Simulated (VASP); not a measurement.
# TiMoSe3 in VASP: notebook

The runs below take TiMoSe3 through single point, with PBE.

Everything below comes from runs of VASP 6.6.1. Logs are shortened: lines on timing, memory, paths and dates and some standing lists are left out, and cuts for length are marked.

### Step 1. The cell of the first run

The structure is cubic, space group Pm-3m (No. 221). Conventional cell: a = 4.922 Å, b = 4.922 Å, c = 4.922 Å, α = 90.00°, β = 90.00°, γ = 90.00°. Within 3.2 Å of Ti (site symmetry m-3m) lie 6 Se at 2.46 Å. Within 4.6 Å of Mo (site symmetry m-3m) lie 12 Se at 3.48 Å and 8 Ti at 4.26 Å. Within 3.2 Å of Se (site symmetry 4/mmm) lie 2 Ti at 2.46 Å.

The cell was generated, and may not be a known phase.

### Step 2. Single point, PBE, collinear spin

Input file INCAR:

```
SYSTEM = TiMoSe3
PREC = Accurate
ENCUT = 500
EDIFF = 1E-6
ISMEAR = 0
SIGMA = 0.15
LREAL = .FALSE.
LASPH = .TRUE.
NELM = 200
ALGO = Normal
ISIF = 2
LWAVE = .FALSE.
LCHARG = .FALSE.
ISPIN = 2
MAGMOM = 1 1 0 0 0
LORBIT = 11
LMAXMIX = 4
GGA = PE
NBANDS = 34
GGA_COMPAT = .FALSE.
```

Input file KPOINTS:

```
regular mesh
0
G
  3 3 3
  0 0 0
```

Input file POSCAR:

```
TiMoSe3
1.0
    4.9223027544      0.0000000000      0.0000000000
    0.0000000000      4.9223027544      0.0000000000
    0.0000000000      0.0000000000      4.9223027544
Ti Mo Se
1 1 3
Direct
    0.0000000000      0.0000000000      0.0000000000
    0.5000000000      0.5000000000      0.5000000000
    0.5000000000      0.0000000000      0.0000000000
    0.0000000000      0.5000000000      0.0000000000
    0.0000000000      0.0000000000      0.5000000000
```

Potentials or basis: VASP PAW PBE potentials, release 64 (Ti_sv, Mo_sv, Se).

Command:

```bash
$ cat potpaw_PBE.64/Ti_sv/POTCAR potpaw_PBE.64/Mo_sv/POTCAR potpaw_PBE.64/Se/POTCAR > POTCAR
$ mpirun -np 1 vasp_std > vasp.out
```

OUTCAR:

```text
SYSTEM = TiMoSe3
   PREC = Accurate
   ENCUT = 500
   EDIFF = 1E-6
   ISMEAR = 0
   LREAL = .FALSE.
   LASPH = .TRUE.
   NELM = 200
   ISIF = 2
   ISPIN = 2
   LORBIT = 11
   GGA = PE

 ion  position               nearest neighbor table
   1  0.000  0.000  0.000-   3 2.46   4 2.46   5 2.46   5 2.46   4 2.46   3 2.46
   2  0.500  0.500  0.500-
   3  0.500  0.000  0.000-   1 2.46   1 2.46
   4  0.000  0.500  0.000-   1 2.46   1 2.46
   5  0.000  0.000  0.500-   1 2.46   1 2.46

  LATTYP: Found a simple cubic cell.
 ALAT       =     4.9223027544

  Lattice vectors:

 A1 = (   4.9223027544,   0.0000000000,   0.0000000000)
 A2 = (   0.0000000000,   4.9223027544,   0.0000000000)
 A3 = (   0.0000000000,   0.0000000000,   4.9223027544)

Analysis of symmetry for initial positions (statically):
=====================================================================
 Subroutine PRICEL returns:
 Original cell was already a primitive cell.

 Routine SETGRP: Setting up the symmetry group for a
 simple cubic supercell.

 Subroutine GETGRP returns: Found 48 space group operations
 (whereof 48 operations were pure point group operations)
 out of a pool of 48 trial point group operations.

The static configuration has the point symmetry O_h .

Analysis of symmetry for dynamics (positions and initial velocities):
=====================================================================
 Subroutine PRICEL returns:
 Original cell was already a primitive cell.

 Routine SETGRP: Setting up the symmetry group for a
 simple cubic supercell.

 Subroutine GETGRP returns: Found 48 space group operations
 (whereof 48 operations were pure point group operations)
 out of a pool of 48 trial point group operations.

The dynamic configuration has the point symmetry O_h .

Analysis of structural, dynamic, and magnetic symmetry:
=====================================================================
 Subroutine PRICEL returns:
 Original cell was already a primitive cell.

 Routine SETGRP: Setting up the symmetry group for a
 simple cubic supercell.

 Subroutine GETGRP returns: Found 48 space group operations
 (whereof 48 operations were pure point group operations)
 out of a pool of 48 trial point group operations.

The overall configuration has the point symmetry O_h .

 Subroutine INISYM returns: Found 48 space group operations
 (whereof 48 operations are pure point group operations),
 and found     1 'primitive' translations

----------------------------------------------------------------------------------------
[... 109 lines left out ...]
 spin polarized calculation
 Gauss-broadening in eV      SIGMA  =   0.15
  energy-cutoff  :      500.00
  volume of cell :      119.26
 maximum number of plane-waves:      3038
 NGX is ok and might be reduce to    36
   NGX = 17   NGY = 17   NGZ = 17

 number of electron      44.0000013 magnetization       3.6231629

 Free energy of the ion-electron system (eV)
  ---------------------------------------------------
  ext. energy  EPLUGINS =         0.00000000
  ---------------------------------------------------
  free energy    TOTEN  =       -27.79615497 eV

  energy without entropy =      -27.74422747  energy(sigma->0) =      -27.77019122

 E-fermi :   4.9119     XC(G=0):  -9.8368

 val. band max:        4.8803192421   @ k =   0.3333   0.0000   0.0000
 cond. band min:       4.9361867889   @ k =   0.3333   0.0000   0.0000
 fundamental gap:      0.0558675468
 Fermi energy:         4.9118860199

 spin component 1

 k-point     1 :       0.0000    0.0000    0.0000
  band No.  band energies     occupation
      1     -57.1168      1.00000
      2     -52.7391      1.00000
      3     -31.3145      1.00000
      4     -31.3145      1.00000
      5     -31.3145      1.00000
      6     -29.0308      1.00000
[... 137 lines left out ...]
     33      11.5918      0.00000
     34      11.8138      0.00000
 Fermi energy:         4.9118860199

 spin component 2

 k-point     1 :       0.0000    0.0000    0.0000
  band No.  band energies     occupation
      1     -54.7801      1.00000
      2     -52.4244      1.00000
      3     -28.7211      1.00000
      4     -28.7211      1.00000
      5     -28.7211      1.00000
      6     -28.7120      1.00000
[... 137 lines left out ...]
     33      11.6883      0.00000
     34      12.4662      0.00000

------------------------ aborting loop because EDIFF is reached ----------------------------------------

  FORCE on cell =-STRESS in cart. coord.  units (eV):
  Direction    XX          YY          ZZ          XY          YZ          ZX
  --------------------------------------------------------------------------------------
  -------------------------------------------------------------------------------------
  Total       -0.0938037     -0.0938037     -0.0938037     -0.0000000      0.0000000     -0.0000000
  in kB       -1.2601599     -1.2601599     -1.2601599     -0.0000000      0.0000000     -0.0000000
  external PRESSURE =      -1.2601599 kB  Pullay stress =       0.0000000 kB

 VOLUME and BASIS-vectors are now :
 -----------------------------------------------------------------------------
  energy-cutoff  :      500.00
  volume of cell :      119.26
      direct lattice vectors                 reciprocal lattice vectors
     4.922302754  0.000000000  0.000000000     0.203156947  0.000000000  0.000000000
     0.000000000  4.922302754  0.000000000     0.000000000  0.203156947  0.000000000
     0.000000000  0.000000000  4.922302754     0.000000000  0.000000000  0.203156947

 POSITION                                       TOTAL-FORCE (eV/Angst)
 -----------------------------------------------------------------------------------
      0.00000      0.00000      0.00000         0.000000      0.000000      0.000000
      2.46115      2.46115      2.46115         0.000000      0.000000      0.000000
      2.46115      0.00000      0.00000         0.000000      0.000000      0.000000
      0.00000      2.46115      0.00000         0.000000      0.000000      0.000000
      0.00000      0.00000      2.46115         0.000000      0.000000      0.000000
 -----------------------------------------------------------------------------------
    total drift:                                0.000000      0.000000      0.000000

  FREE ENERGIE OF THE ION-ELECTRON SYSTEM (eV)
  ---------------------------------------------------
  free  energy   TOTEN  =       -27.7961549713 eV

  energy  without entropy=      -27.7442274745  energy(sigma->0) =      -27.77019122

 total charge

# of ion       s       p       d       tot
------------------------------------------
    1        2.181   6.183   1.932  10.297
    2        2.110   5.986   3.843  11.939
    3        1.472   2.345   0.030   3.847
    4        1.472   2.345   0.030   3.847
    5        1.472   2.345   0.030   3.847
--------------------------------------------------
tot          8.707  19.205   5.864  33.777

 magnetization (x)

# of ion       s       p       d       tot
------------------------------------------
    1        0.006   0.004   0.318   0.328
    2        0.057   0.023   3.469   3.549
    3       -0.002  -0.236   0.005  -0.232
    4       -0.002  -0.236   0.005  -0.232
    5       -0.002  -0.236   0.005  -0.232
--------------------------------------------------
tot          0.056  -0.680   3.804   3.180
```

OSZICAR:

```text
N       E                     dE             d eps       ncg     rms          rms(c)
DAV:   1     0.416645029454E+03    0.41665E+03   -0.20893E+04   576   0.120E+03
DAV:   2     0.382811121033E+01   -0.41282E+03   -0.39257E+03   600   0.341E+02
[... 11 lines left out ...]
DAV:  14    -0.277959234648E+02    0.15681E-03   -0.79624E-04   604   0.180E-01    0.221E-01
DAV:  15    -0.277961346275E+02   -0.21116E-03   -0.11305E-03   578   0.146E-01    0.455E-02
DAV:  16    -0.277961471051E+02   -0.12478E-04   -0.78726E-05   684   0.390E-02    0.272E-02
DAV:  17    -0.277961504407E+02   -0.33355E-05   -0.62198E-06   598   0.120E-02    0.188E-02
DAV:  18    -0.277961541910E+02   -0.37503E-05   -0.80501E-06   564   0.137E-02    0.781E-03
DAV:  19    -0.277961549713E+02   -0.78028E-06   -0.18926E-06   454   0.662E-03
   1 F= -.27796155E+02 E0= -.27770191E+02  d E =-.519275E-01  mag=     3.6242
```

stdout:

```text
POSCAR found type information on POSCAR TiMoSe
 POSCAR found :  3 types and       5 ions
 scaLAPACK will be used
 LDA part: xc-table for (Slater+PW92), standard interpolation
 POSCAR, INCAR and KPOINTS ok, starting setup
 FFT: planning ... GRIDC
 FFT: planning ... GRID_SOFT
 FFT: planning ... GRID
 WAVECAR not read
 entering main loop
```

Wall time 59 s (1 thread of Intel Xeon 8481C, shared host); peak memory 0.24 GiB.

What came out:

```
Free energy                                           : -27.7962 eV
Pressure                                              : -0.1 GPa
Net moment                                            : 3.62 μB per cell
Site moments                                          : Ti +0.33; Mo +3.55; Se -0.23 μB
Valence electrons inside the program's atomic spheres : Ti 10.30; Mo 11.94; Se 3.85
```

Caveat: the k points lie up to 0.43 Å⁻¹ apart.

(Continued in part 2 of 2.)
